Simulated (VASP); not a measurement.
# Al (Pm-3m) in VASP: a series of runs

Al is run at these levels: PBE; tasks: single point, relaxation of cell and atoms.

Program: VASP 6.6.1. These are calculated values, not measurements. Logs are shortened: lines on timing, memory, paths and dates and some standing lists are left out, and cuts for length are marked.

## Step 1: The cell of the first run

The structure is cubic, space group Pm-3m (No. 221). The conventional cell has a = 3.915 Å, b = 3.915 Å, c = 3.915 Å, α = 90.00°, β = 90.00°, γ = 90.00°. Al (site symmetry 4/mmm) has 8 Al at 2.77 Å within 3.6 Å.

## Step 2: Single point, PBE

The input, INCAR:

```
  ALGO = Normal
  EDIFF = 1E-6
  ENCUT = 520
  GGA = PE
  ISIF = 2
  ISMEAR = 0
  LASPH = True
  LCHARG = True
  LELF = True
  LREAL = False
  LVHAR = True
  LWAVE = False
  NBANDS = 12
  NELM = 100
  PREC = Accurate
  SIGMA = 0.1
```

The input, KPOINTS:

```
k-points
0
Gamma
  10 10 10
```

The input, POSCAR:

```
Al
1.0
    3.9146890937      0.0000000000      0.0000000000
    0.0000000000      3.9146890937      0.0000000000
    0.0000000000      0.0000000000      3.9146890937
Al
3
Direct
    0.5000000000      0.5000000000      0.0000000000
    0.5000000000      0.0000000000      0.5000000000
    0.0000000000      0.5000000000      0.5000000000
```

Potentials or basis: VASP PAW PBE potentials, release 64 (Al).

The run is started by

```console
$ cat potpaw_PBE.64/Al/POTCAR > POTCAR
$ mpirun -np 1 vasp_std > vasp.out
```

OUTCAR:

```text
EDIFF = 1E-6
   ENCUT = 520
   GGA = PE
   ISIF = 2
   ISMEAR = 0
   LASPH = True
   LREAL = False
   NELM = 100
   PREC = Accurate

 ion  position               nearest neighbor table
   1  0.500  0.500  0.000-   2 2.77   3 2.77   2 2.77   3 2.77   2 2.77   2 2.77   3 2.77   3 2.77

   2  0.500  0.000  0.500-   1 2.77   3 2.77   1 2.77   1 2.77   3 2.77   1 2.77   3 2.77   3 2.77

   3  0.000  0.500  0.500-   1 2.77   2 2.77   1 2.77   2 2.77   1 2.77   2 2.77   1 2.77   2 2.77

  LATTYP: Found a simple cubic cell.
 ALAT       =     3.9146890937

  Lattice vectors:

 A1 = (   3.9146890937,   0.0000000000,   0.0000000000)
 A2 = (   0.0000000000,   3.9146890937,   0.0000000000)
 A3 = (   0.0000000000,   0.0000000000,   3.9146890937)

Analysis of symmetry for initial positions (statically):
=====================================================================
 Subroutine PRICEL returns:
 Original cell was already a primitive cell.

 Routine SETGRP: Setting up the symmetry group for a
 simple cubic supercell.

 Subroutine GETGRP returns: Found 48 space group operations
 (whereof 48 operations were pure point group operations)
 out of a pool of 48 trial point group operations.

The static configuration has the point symmetry O_h .

Analysis of symmetry for dynamics (positions and initial velocities):
=====================================================================
 Subroutine PRICEL returns:
 Original cell was already a primitive cell.

 Routine SETGRP: Setting up the symmetry group for a
 simple cubic supercell.

 Subroutine GETGRP returns: Found 48 space group operations
 (whereof 48 operations were pure point group operations)
 out of a pool of 48 trial point group operations.

The dynamic configuration has the point symmetry O_h .

 Subroutine INISYM returns: Found 48 space group operations
 (whereof 48 operations are pure point group operations),
 and found     1 'primitive' translations

----------------------------------------------------------------------------------------

                                     Primitive cell

  volume of cell :      59.9918

  direct lattice vectors                    reciprocal lattice vectors
     3.914689094  0.000000000  0.000000000     0.255448128  0.000000000  0.000000000
     0.000000000  3.914689094  0.000000000     0.000000000  0.255448128  0.000000000
     0.000000000  0.000000000  3.914689094     0.000000000  0.000000000  0.255448128

  length of vectors
     3.914689094  3.914689094  3.914689094     0.255448128  0.255448128  0.255448128

  position of ions in fractional coordinates (direct lattice)
     0.500000000  0.500000000  0.000000000
     0.500000000  0.000000000  0.500000000
     0.000000000  0.500000000  0.500000000

  ion indices of the primitive-cell ions
   primitive index   ion index
                 1           1
                 2           2
                 3           3

----------------------------------------------------------------------------------------

 KPOINTS: k-points

Automatic generation of k-mesh.
 Grid dimensions read from file:
 generate k-points for:   10   10   10

 Generating k-lattice:

  Cartesian coordinates                     Fractional coordinates (reciprocal lattice)
     0.025544813  0.000000000  0.000000000     0.100000000  0.000000000  0.000000000
     0.000000000  0.025544813  0.000000000     0.000000000  0.100000000  0.000000000
     0.000000000  0.000000000  0.025544813     0.000000000  0.000000000  0.100000000

  Length of vectors
     0.025544813  0.025544813  0.025544813

  Shift w.r.t. Gamma in fractional coordinates (k-lattice)
     0.000000000  0.000000000  0.000000000

 Subroutine IBZKPT returns following result:
 ===========================================

 Found     56 irreducible k-points:

 Following reciprocal coordinates:
            Coordinates               Weight
  0.000000  0.000000  0.000000      1.000000
  0.100000  0.000000  0.000000      6.000000
  0.200000  0.000000  0.000000      6.000000
  0.300000  0.000000  0.000000      6.000000
  0.400000  0.000000  0.000000      6.000000
  0.500000  0.000000  0.000000      3.000000
[... 16 lines left out ...]
  0.200000  0.100000  0.100000     24.000000
  0.300000  0.100000  0.100000     24.000000
 [... further k-points ...]
   k-points           NKPTS =     56   k-points in BZ     NKDIM =     56   number of bands    NBANDS=     12
   number of dos      NEDOS =    301   number of ions     NIONS =      3
   total plane-waves  NPLWV =  27000
   dimension x,y,z NGX =    30 NGY =   30 NGZ =   30
   dimension x,y,z NGXF=    60 NGYF=   60 NGZF=   60
   ions per type =               3
   NGX,Y,Z   is equivalent  to a cutoff of  12.74, 12.74, 12.74 a.u.
   NGXF,Y,Z  is equivalent  to a cutoff of  25.48, 25.48, 25.48 a.u.
 SYSTEM =  unknown system
   PREC   = accura    normal or accurate (medium, high low for compatibility)
   ISTART =      0    job   : 0-new  1-cont  2-samecut
   ICHARG =      2    charge: 1-file 2-atom 10-const
   ISPIN  =      1    spin polarized calculation?
   LNONCOLLINEAR =      F non collinear calculations
   LSORBIT =      F    spin-orbit coupling
   LASPH  =      T    aspherical Exc in radial PAW
   ENCUT  =  520.0 eV  38.22 Ry    6.18 a.u.   7.28  7.28  7.28*2*pi/ulx,y,z
   NELM   =    100;   NELMIN=  2; NELMDL= -5     # of ELM steps
   EDIFF  = 0.1E-05   stopping-criterion for ELM
   LREAL  =      F    real-space projection
   EDIFFG = 0.1E-04   stopping-criterion for IOM
   NSW    =      0    number of steps for IOM
   IBRION =     -1    ionic relax: 0-MD 1-quasi-New 2-CG
   NFREE  =      0    steps in history (QN), initial steepest desc. (CG)
   ISIF   =      2    stress and relaxation
   ISYM   =      2    0-nonsym 1-usesym 2-fastsym
   POTIM  = 0.5000    time-step for ionic-motion
   TEBEG  =    0.0;   TEEND  =   0.0 temperature during run
   PSTRESS=    0.0 pullay stress
   NELECT =       9.0000    total number of electrons
   NUPDOWN=      -1.0000    fix difference up-down
   EMIN   =  10.00;   EMAX   =-10.00  energy-range for DOS
   EFERMI =   0.00;   METHOD = LEGACY
   ISMEAR =     0;   SIGMA  =   0.10  broadening in eV -4-tet -1-fermi 0-gaus
   EFERMI_NEDOS =   21; number of points for ismear=-14 and -15
   IALGO  =     38    algorithm
   IMIX   =      4    mixing-type and parameters
     AMIX     =   0.40;   BMIX     =  1.00
     AMIX_MAG =   1.60;   BMIX_MAG =  1.00
  volume/ion in A,a.u.               =      20.00       134.95
  Fermi-wavevector in a.u.,A,eV,Ry     =   0.869878  1.643831 10.295364  0.756688
  Thomas-Fermi vector in A             =   1.988763
   LORBIT       =      0    0 simple, 1 ext, 2 COOP (PROOUT), +10 PAW based schemes
   GGA     = PE    functional components
   LHFCALC =     F    Hartree Fock is set to
   AEXX    =    0.0000 exact exchange contribution
   IVDW    =     0    specifies the selected vdW correction
   LEPSILON=     F    determine dielectric tensor
   LRPA    =     F    only Hartree local field effects (RPA)
 non-spin polarized calculation
 Gauss-broadening in eV      SIGMA  =   0.10
  energy-cutoff  :      520.00
  volume of cell :       59.99
 maximum number of plane-waves:      1640
 NGX is ok and might be reduce to    30
   NGX = 15   NGY = 15   NGZ = 15

 number of electron       9.0000000 magnetization

 Free energy of the ion-electron system (eV)
  ---------------------------------------------------
  ext. energy  EPLUGINS =         0.00000000
  ---------------------------------------------------
  free energy    TOTEN  =       -10.61860596 eV

  energy without entropy =      -10.60872982  energy(sigma->0) =      -10.61366789

 E-fermi :   5.7095     XC(G=0):  -9.3549

 val. band max:        5.6924218715   @ k =   0.4000   0.0000   0.0000
 cond. band min:       5.7387178851   @ k =   0.3000   0.3000   0.2000
 fundamental gap:      0.0462960136
 Fermi energy:         5.7095048252

 k-point     1 :       0.0000    0.0000    0.0000
  band No.  band energies     occupation
      1      -4.1433      2.00000
      2       4.5548      2.00000
      3       4.5548      2.00000
      4       4.5548      2.00000
      5       5.8467      0.05230
      6       5.8467      0.05230
      7       7.3097      0.00000
      8      13.0482      0.00000
      9      13.0482      0.00000
     10      13.0502      0.00000
     11      13.1417      0.00000
     12      13.1417      0.00000

 k-point     2 :       0.1000    0.0000    0.0000
  band No.  band energies     occupation
      1      -4.0521      2.00000
      2       3.4740      2.00000
      3       4.6346      2.00000
      4       4.6346      2.00000
      5       5.9408      0.00107
      6       6.5604      0.00000
      7       7.9177      0.00000
      8      11.7573      0.00000
      9      11.7573      0.00000
     10      12.5125      0.00000
     11      13.2183      0.00000
     12      13.9732      0.00000

 k-point     3 :       0.2000    0.0000    0.0000
  band No.  band energies     occupation
      1      -3.7815      2.00000
      2       2.0254      2.00000
      3       4.8699      2.00000
      4       4.8699      2.00000
      5       6.2220      0.00000
      6       6.9964      0.00000
      7       9.6413      0.00000
      8      10.4014      0.00000
      9      10.4014      0.00000
     10      11.4143      0.00000
     11      13.4397      0.00000
     12      13.6703      0.00000
[... 286 lines left out ...]
 k-point    23 :       0.2000    0.1000    0.1000
  band No.  band energies     occupation
      1      -3.5993      2.00000
      2       2.1882      2.00000
      3       3.8010      2.00000
      4       4.0263      2.00000
      5       7.5451      0.00000
      6       8.1037      0.00000
      7       9.3836      0.00000
      8       9.6510      0.00000
      9       9.9233      0.00000
     10      11.3411      0.00000
     11      12.7151      0.00000
     12      14.5963      0.00000

 k-point    24 :       0.3000    0.1000    0.1000
  band No.  band energies     occupation
      1      -3.1624      2.00000
      2       0.8786      2.00000
      3       4.2189      2.00000
      4       4.3892      2.00000
      5       7.5865      0.00000
      6       8.3003      0.00000
      7       8.5489      0.00000
      8       8.7695      0.00000
      9      11.4912      0.00000
     10      11.6219      0.00000
     11      12.0228      0.00000
     12      13.5392      0.00000

 [... further k-points ...]
[... 5 lines left out ...]
  --------------------------------------------------------------------------------------
  -------------------------------------------------------------------------------------
  Total       -0.0186231     -0.0186231     -0.0186231     -0.0000000     -0.0000000      0.0000000
  in kB       -0.4973599     -0.4973599     -0.4973599     -0.0000000     -0.0000000      0.0000000
  external PRESSURE =      -0.4973599 kB  Pullay stress =       0.0000000 kB

 VOLUME and BASIS-vectors are now :
 -----------------------------------------------------------------------------
  energy-cutoff  :      520.00
  volume of cell :       59.99
      direct lattice vectors                 reciprocal lattice vectors
     3.914689094  0.000000000  0.000000000     0.255448128  0.000000000  0.000000000
     0.000000000  3.914689094  0.000000000     0.000000000  0.255448128  0.000000000
     0.000000000  0.000000000  3.914689094     0.000000000  0.000000000  0.255448128

 POSITION                                       TOTAL-FORCE (eV/Angst)
 -----------------------------------------------------------------------------------
      1.95734      1.95734      0.00000         0.000000      0.000000      0.000000
      1.95734      0.00000      1.95734         0.000000      0.000000      0.000000
      0.00000      1.95734      1.95734         0.000000      0.000000      0.000000
 -----------------------------------------------------------------------------------
    total drift:                               -0.000000      0.000000     -0.000000

  FREE ENERGIE OF THE ION-ELECTRON SYSTEM (eV)
  ---------------------------------------------------
  free  energy   TOTEN  =       -10.6186059597 eV

  energy  without entropy=      -10.6087298229  energy(sigma->0) =      -10.61366789
```

Run time: 34 s. Hardware: 1 thread of Intel Xeon 8259CL, shared host; peak memory 0.17 GiB.

Results:

```
Free energy : -10.6186 eV
Pressure    : 0.0 GPa
```

## Step 3: Relaxation of cell and atoms, PBE

This run uses another cell than the first one, of 19.95 Å³/atom, 0.998 times its volume.

The input, INCAR:

```
SYSTEM = Al
PREC = Accurate ; ENCUT = 600
EDIFF = 1E-6 ; ISMEAR = 0
SIGMA = 0.1 ; LREAL = .FALSE.
LASPH = .TRUE. ; NELM = 80
ALGO = Normal ; ISIF = 3
LWAVE = .FALSE. ; LCHARG = .FALSE.
GGA = PE ; IBRION = 2
NSW = 90 ; EDIFFG = -0.025
```

The input, KPOINTS:

```
regular mesh
0
G
  10 10 10
  0 0 0
```

The input, POSCAR:

```
Al
1.0
    3.9115162607      0.0000000000      0.0000000000
    0.0000000000      3.9115162607      0.0000000000
    0.0000000000      0.0000000000      3.9115162607
Al
3
Direct
    0.5000000000      0.5000000000      0.0000000000
    0.5000000000      0.0000000000      0.5000000000
    0.0000000000      0.5000000000      0.5000000000
```

Potentials or basis: VASP PAW PBE potentials, release 64 (Al).

The run is started by

```console
$ cat potpaw_PBE.64/Al/POTCAR > POTCAR
$ mpirun -np 1 vasp_std > vasp.out
```

Wall time 20 s (1 thread of Intel Xeon 8259CL, shared host); peak memory 0.18 GiB.

The run converged. Its results:

- Free energy: -10.6187 eV
- Pressure after relaxing: 0.1 GPa

Final structure:
```yaml
crystal:
  lattice:
    - [3.91152, 0.00000, 0.00000]
    - [0.00000, 3.91152, 0.00000]
    - [0.00000, 0.00000, 3.91152]
  atoms:
    - { symbol: Al, position: [0.50000, 0.50000, 0.00000] }
    - { symbol: Al, position: [0.50000, 0.00000, 0.50000] }
    - { symbol: Al, position: [0.00000, 0.50000, 0.50000] }
```

Levels at points of the mesh, in eV from the Fermi level:
```tsv
k point	band 1	band 2	band 3	band 4	band 5	band 6	band 7	band 8
(0.00, 0.00, 0.00)	-9.87	-1.16	-1.16	-1.16	0.14	0.14	1.59	7.36
(0.50, 0.00, 0.00)	-8.15	-6.64	0.25	0.25	2.10	2.10	2.15	2.30
(0.50, 0.50, 0.00)	-6.32	-5.15	-5.15	-3.20	1.86	3.10	3.10	4.24
(0.50, 0.50, 0.50)	-4.52	-3.36	-3.36	-3.36	-2.21	-2.21	-2.21	1.59
```

Caveat: the relaxation stopped at its first step, so nothing moved.

## Step 4: Single point, PBE

This run uses another cell than the first one, of 21.75 Å³/atom, 1.088 times its volume.

The input, INCAR:

```
PREC = Accurate
ENCUT = 500
EDIFF = 1E-6
ISMEAR = 0
SIGMA = 0.1
LREAL = False
LASPH = True
NELM = 120
ALGO = Normal
ISIF = 2
LWAVE = False
LCHARG = False
GGA = PE
NBANDS = 12
GGA_COMPAT = False
```

The input, KPOINTS:

```
Automatic mesh
0
Gamma
  4 4 4
```

The input, POSCAR:

```
Al
1.0
    4.0259980905      0.0000000000      0.0000000000
    0.0000000000      4.0259980905      0.0000000000
    0.0000000000      0.0000000000      4.0259980905
Al
3
Direct
    0.5000000000      0.5000000000      0.0000000000
    0.5000000000      0.0000000000      0.5000000000
    0.0000000000      0.5000000000      0.5000000000
```

The run is started by

```console
$ cat potpaw_PBE.64/Al/POTCAR > POTCAR
$ mpirun -np 1 vasp_std > vasp.out
```

Run time: 5.3 s. Hardware: 1 thread of Intel Xeon Platinum 8488C (Sapphire Rapids), shared host; peak memory 0.14 GiB.

Results (log left out):

```
Free energy : -10.3728 eV
Pressure    : -4.8 GPa
```

Levels at points of the mesh, in eV from the Fermi level:
| k point | band 1 | band 2 | band 3 | band 4 | band 5 | band 6 | band 7 | band 8 |
| --- | --- | --- | --- | --- | --- | --- | --- | --- |
| (0.00, 0.00, 0.00) | -9.42 | -1.12 | -1.12 | -1.12 | -0.09 | -0.09 | 1.75 | 6.76 |
| (0.50, 0.00, 0.00) | -7.83 | -6.33 | 0.19 | 0.19 | 1.93 | 2.01 | 2.01 | 2.15 |
| (0.50, 0.50, 0.00) | -6.08 | -5.00 | -5.00 | -2.93 | 1.73 | 2.90 | 2.90 | 3.72 |
| (0.50, 0.50, 0.50) | -4.29 | -3.42 | -3.42 | -3.42 | -2.05 | -2.05 | -2.05 | 1.79 |

Caveat: the k points lie up to 0.39 Å⁻¹ apart.

## Step 5: Overview

```csv
task,cell,k mesh,cutoff (eV),gap on the mesh (eV),pressure (GPa)
single point,"a = 3.915 Å, 3 atoms",10 × 10 × 10,520,none,0.0
relaxation of cell and atoms,"relaxed from a = 3.912 Å, 3 atoms",10 × 10 × 10,600,none,0.1
single point,"a = 4.026 Å, 3 atoms",4 × 4 × 4,500,none,-4.8
```

Alike in all rows: level PBE; potentials or basis VASP PAW PBE potentials, release 64 (Al); no spin polarisation; smearing gaussian 0.1 eV.

Caveats: some runs use coarse meshes; the relaxation stopped at its first step, so nothing moved (some runs).

Total energies depend on the potentials used, so only differences within one code and one set of settings carry meaning.
